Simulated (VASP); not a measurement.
# HfO2 in VASP: further runs, part 2 of 2

VASP 6.6.1. The steps go on from the part before.

## (6) Single point, PBE (strain +0.025 along x and y, +0.025 along z)

Input file INCAR:

```
PREC = Accurate ; ENCUT = 520
EDIFF = 1E-7 ; ISMEAR = 0
SIGMA = 0.05 ; LREAL = False
LASPH = True ; NELM = 80
ALGO = Normal ; ISIF = 2
LWAVE = False ; LCHARG = False
GGA = PE ; NBANDS = 18
```

Input file KPOINTS:

```
Automatic mesh
0
Gamma
  8 8 8
```

Input file POSCAR:

```
HfO2
1.0
    0.0000000000      2.6125259052      2.6125259052
    2.6125259052      0.0000000000      2.6125259052
    2.6125259052      2.6125259052      0.0000000000
Hf O
1 2
Direct
    0.0000000000      0.0000000000      0.0000000000
    0.2500000000      0.2500000000      0.2500000000
    0.7500000000      0.7500000000      0.7500000000
```

Potentials or basis: VASP PAW PBE potentials, release 64 (Hf_pv, O).

On the command line:

```sh
> cat potpaw_PBE.64/Hf_pv/POTCAR potpaw_PBE.64/O/POTCAR > POTCAR
> mpirun -np 1 vasp_std > vasp.out
```

OUTCAR:

```text
PREC = Accurate
   ENCUT = 520
   EDIFF = 1E-7
   ISMEAR = 0
   LREAL = False
   LASPH = True
   NELM = 80
   ISIF = 2
   GGA = PE

 ion  position               nearest neighbor table
   1  0.000  0.000  0.000-   3 2.26   3 2.26   3 2.26   2 2.26   3 2.26   2 2.26   2 2.26   2 2.26

   2  0.250  0.250  0.250-   1 2.26   1 2.26   1 2.26   1 2.26
   3  0.750  0.750  0.750-   1 2.26   1 2.26   1 2.26   1 2.26

  LATTYP: Found a face centered cubic cell.
 ALAT       =     5.2250518104

  Lattice vectors:

 A1 = (   0.0000000000,   2.6125259052,   2.6125259052)
 A2 = (   2.6125259052,   0.0000000000,   2.6125259052)
 A3 = (   2.6125259052,   2.6125259052,   0.0000000000)

Analysis of symmetry for initial positions (statically):
=====================================================================
 Subroutine PRICEL returns:
 Original cell was already a primitive cell.

 Routine SETGRP: Setting up the symmetry group for a
 face centered cubic supercell.

 Subroutine GETGRP returns: Found 48 space group operations
 (whereof 48 operations were pure point group operations)
 out of a pool of 48 trial point group operations.

The static configuration has the point symmetry O_h .

Analysis of symmetry for dynamics (positions and initial velocities):
=====================================================================
 Subroutine PRICEL returns:
 Original cell was already a primitive cell.

 Routine SETGRP: Setting up the symmetry group for a
 face centered cubic supercell.

 Subroutine GETGRP returns: Found 48 space group operations
 (whereof 48 operations were pure point group operations)
 out of a pool of 48 trial point group operations.

The dynamic configuration has the point symmetry O_h .

 Subroutine INISYM returns: Found 48 space group operations
 (whereof 48 operations are pure point group operations),
 and found     1 'primitive' translations

----------------------------------------------------------------------------------------

                                     Primitive cell

  volume of cell :      35.6625

  direct lattice vectors                    reciprocal lattice vectors
     0.000000000  2.612525905  2.612525905    -0.191385662  0.191385662  0.191385662
     2.612525905  0.000000000  2.612525905     0.191385662 -0.191385662  0.191385662
     2.612525905  2.612525905  0.000000000     0.191385662  0.191385662 -0.191385662

  length of vectors
     3.694669567  3.694669567  3.694669567     0.331489691  0.331489691  0.331489691

  position of ions in fractional coordinates (direct lattice)
     0.000000000  0.000000000  0.000000000
     0.250000000  0.250000000  0.250000000
     0.750000000  0.750000000  0.750000000

  ion indices of the primitive-cell ions
   primitive index   ion index
                 1           1
                 2           2
                 3           3

----------------------------------------------------------------------------------------

 KPOINTS: Automatic mesh

Automatic generation of k-mesh.
 Grid dimensions read from file:
 generate k-points for:    8    8    8

 Generating k-lattice:

  Cartesian coordinates                     Fractional coordinates (reciprocal lattice)
    -0.023923208  0.023923208  0.023923208     0.125000000  0.000000000  0.000000000
     0.023923208 -0.023923208  0.023923208     0.000000000  0.125000000  0.000000000
     0.023923208  0.023923208 -0.023923208     0.000000000  0.000000000  0.125000000

  Length of vectors
     0.041436211  0.041436211  0.041436211

  Shift w.r.t. Gamma in fractional coordinates (k-lattice)
     0.000000000  0.000000000  0.000000000

 Subroutine IBZKPT returns following result:
 ===========================================

 Found     29 irreducible k-points:

 Following reciprocal coordinates:
            Coordinates               Weight
  0.000000  0.000000  0.000000      1.000000
  0.125000  0.000000  0.000000      8.000000
  0.250000  0.000000  0.000000      8.000000
  0.375000  0.000000  0.000000      8.000000
  0.500000  0.000000  0.000000      4.000000
  0.125000  0.125000  0.000000      6.000000
[... 16 lines left out ...]
  0.500000  0.250000  0.125000     48.000000
 -0.375000  0.250000  0.125000     24.000000
 [... further k-points ...]
   k-points           NKPTS =     29   k-points in BZ     NKDIM =     29   number of bands    NBANDS=     18
   number of dos      NEDOS =    301   number of ions     NIONS =      3
   total plane-waves  NPLWV =  21952
   dimension x,y,z NGX =    28 NGY =   28 NGZ =   28
   dimension x,y,z NGXF=    56 NGYF=   56 NGZF=   56
   ions per type =               1   2
   NGX,Y,Z   is equivalent  to a cutoff of  12.60, 12.60, 12.60 a.u.
   NGXF,Y,Z  is equivalent  to a cutoff of  25.20, 25.20, 25.20 a.u.
 SYSTEM =  unknown system
   PREC   = accura    normal or accurate (medium, high low for compatibility)
   ISTART =      0    job   : 0-new  1-cont  2-samecut
   ICHARG =      2    charge: 1-file 2-atom 10-const
   ISPIN  =      1    spin polarized calculation?
   LNONCOLLINEAR =      F non collinear calculations
   LSORBIT =      F    spin-orbit coupling
   LASPH  =      T    aspherical Exc in radial PAW
   ENCUT  =  520.0 eV  38.22 Ry    6.18 a.u.   6.87  6.87  6.87*2*pi/ulx,y,z
   NELM   =     80;   NELMIN=  2; NELMDL= -5     # of ELM steps
   EDIFF  = 0.1E-06   stopping-criterion for ELM
   LREAL  =      F    real-space projection
   EDIFFG = 0.1E-05   stopping-criterion for IOM
   NSW    =      0    number of steps for IOM
   IBRION =     -1    ionic relax: 0-MD 1-quasi-New 2-CG
   NFREE  =      0    steps in history (QN), initial steepest desc. (CG)
   ISIF   =      2    stress and relaxation
   ISYM   =      2    0-nonsym 1-usesym 2-fastsym
   POTIM  = 0.5000    time-step for ionic-motion
   TEBEG  =    0.0;   TEEND  =   0.0 temperature during run
   PSTRESS=    0.0 pullay stress
   NELECT =      22.0000    total number of electrons
   NUPDOWN=      -1.0000    fix difference up-down
   EMIN   =  10.00;   EMAX   =-10.00  energy-range for DOS
   EFERMI =   0.00;   METHOD = LEGACY
   ISMEAR =     0;   SIGMA  =   0.05  broadening in eV -4-tet -1-fermi 0-gaus
   EFERMI_NEDOS =   21; number of points for ismear=-14 and -15
   IALGO  =     38    algorithm
   IMIX   =      4    mixing-type and parameters
     AMIX     =   0.40;   BMIX     =  1.00
     AMIX_MAG =   1.60;   BMIX_MAG =  1.00
  volume/ion in A,a.u.               =      11.89        80.22
  Fermi-wavevector in a.u.,A,eV,Ry     =   1.393622  2.633564 26.425010  1.942183
  Thomas-Fermi vector in A             =   2.517251
   LORBIT       =      0    0 simple, 1 ext, 2 COOP (PROOUT), +10 PAW based schemes
   GGA     = PE    functional components
   LHFCALC =     F    Hartree Fock is set to
   AEXX    =    0.0000 exact exchange contribution
   IVDW    =     0    specifies the selected vdW correction
   LEPSILON=     F    determine dielectric tensor
   LRPA    =     F    only Hartree local field effects (RPA)
 non-spin polarized calculation
 Gauss-broadening in eV      SIGMA  =   0.05
  energy-cutoff  :      520.00
  volume of cell :       35.66
 maximum number of plane-waves:       982
   NGX = 13   NGY = 13   NGZ = 13

 number of electron      22.0000003 magnetization

 Free energy of the ion-electron system (eV)
  ---------------------------------------------------
  ext. energy  EPLUGINS =         0.00000000
  ---------------------------------------------------
  free energy    TOTEN  =       -30.06237431 eV

  energy without entropy =      -30.06237431  energy(sigma->0) =      -30.06237431

 E-fermi :   3.7984     XC(G=0): -11.3627

 val. band max:        3.5334168976   @ k =   0.5000   0.5000   0.0000
 cond. band min:       7.0867276003   @ k =   0.5000   0.5000   0.0000
 fundamental gap:      3.5533107027
 Fermi energy:         3.7984346484

 k-point     1 :       0.0000    0.0000    0.0000
  band No.  band energies     occupation
      1     -26.5799      2.00000
      2     -26.5799      2.00000
      3     -26.5799      2.00000
      4     -14.6556      2.00000
      5     -12.0575      2.00000
      6      -1.2804      2.00000
[... 10 lines left out ...]
     17      12.8561      0.00000
     18      16.4938      0.00000
[... 463 lines left out ...]
 k-point    24 :      -0.3750    0.2500    0.1250
  band No.  band energies     occupation
      1     -26.8210      2.00000
      2     -26.6921      2.00000
      3     -26.6312      2.00000
      4     -13.2947      2.00000
      5     -12.8948      2.00000
      6      -0.8618      2.00000
[... 10 lines left out ...]
     17      13.9642      0.00000
     18      15.2863      0.00000

 [... further k-points ...]
[... 5 lines left out ...]
  --------------------------------------------------------------------------------------
  -------------------------------------------------------------------------------------
  Total       -4.1294755     -4.1294755     -4.1294755      0.0000000      0.0000000      0.0000000
  in kB     -185.5212513   -185.5212513   -185.5212513      0.0000000      0.0000000      0.0000000
  external PRESSURE =    -185.5212513 kB  Pullay stress =       0.0000000 kB

 VOLUME and BASIS-vectors are now :
 -----------------------------------------------------------------------------
  energy-cutoff  :      520.00
  volume of cell :       35.66
      direct lattice vectors                 reciprocal lattice vectors
     0.000000000  2.612525905  2.612525905    -0.191385662  0.191385662  0.191385662
     2.612525905  0.000000000  2.612525905     0.191385662 -0.191385662  0.191385662
     2.612525905  2.612525905  0.000000000     0.191385662  0.191385662 -0.191385662

 POSITION                                       TOTAL-FORCE (eV/Angst)
 -----------------------------------------------------------------------------------
      0.00000      0.00000      0.00000         0.000000      0.000000      0.000000
      1.30626      1.30626      1.30626         0.000000      0.000000      0.000000
      3.91879      3.91879      3.91879        -0.000000     -0.000000     -0.000000
 -----------------------------------------------------------------------------------
    total drift:                                0.000000      0.000000      0.000000

  FREE ENERGIE OF THE ION-ELECTRON SYSTEM (eV)
  ---------------------------------------------------
  free  energy   TOTEN  =       -30.0623743127 eV

  energy  without entropy=      -30.0623743127  energy(sigma->0) =      -30.06237431
```

It took 11 s on 1 thread of AMD EPYC 9R45 (Zen 5), shared host; peak memory 0.13 GiB.

Results:

* Free energy: -30.0624 eV
* Pressure: -18.6 GPa
* Band gap on the k mesh: 3.55 eV, direct

Levels at points of the mesh, in eV from the valence-band top:
| k point | band 9 | band 10 | band 11 | band 12 | band 13 | band 14 |
| --- | --- | --- | --- | --- | --- | --- |
| (0.00, 0.00, 0.00) | -0.56 | -0.56 | -0.56 | 3.65 | 3.65 | 5.12 |
| (0.50, 0.00, 0.00) | -2.53 | -1.72 | -1.72 | 4.26 | 4.26 | 6.16 |
| (0.50, 0.50, 0.00) | -1.38 | -1.38 | 0.00 | 3.55 | 5.02 | 5.84 |

Caveat: the cell differs from its parent crystal (strain +0.025 along x and y, +0.025 along z); spin-orbit coupling is left out, which moves the levels of the heavy elements.

## (7) Summary

| cell | gap on the mesh (eV) | pressure (GPa) |
| --- | --- | --- |
| a = 3.740, b = 3.740, c = 3.695 Å, angles 60.4, 60.4, 59.2°, 3 atoms | 3.36 | -22.4 |
| a = 3.740, b = 3.740, c = 3.785 Å, angles 59.6, 59.6, 60.8°, 3 atoms | 3.25 | -25.8 |
| a = 3.424 Å, angles 60.0°, 3 atoms | 4.17 | 47.2 |
| a = 3.514 Å, angles 60.0°, 3 atoms | 3.96 | 17.6 |
| a = 3.695 Å, angles 60.0°, 3 atoms | 3.55 | -18.6 |

Alike in all rows: task single point; level PBE; potentials or basis VASP PAW PBE potentials, release 64 (Hf_pv, O); no spin polarisation; k mesh 8 × 8 × 8; cutoff (eV) 520; smearing gaussian 0.05 eV.

Caveats: spin-orbit coupling is left out, which moves the levels of the heavy elements.

Total energies depend on the potentials used, so only differences within one code and one set of settings carry meaning.
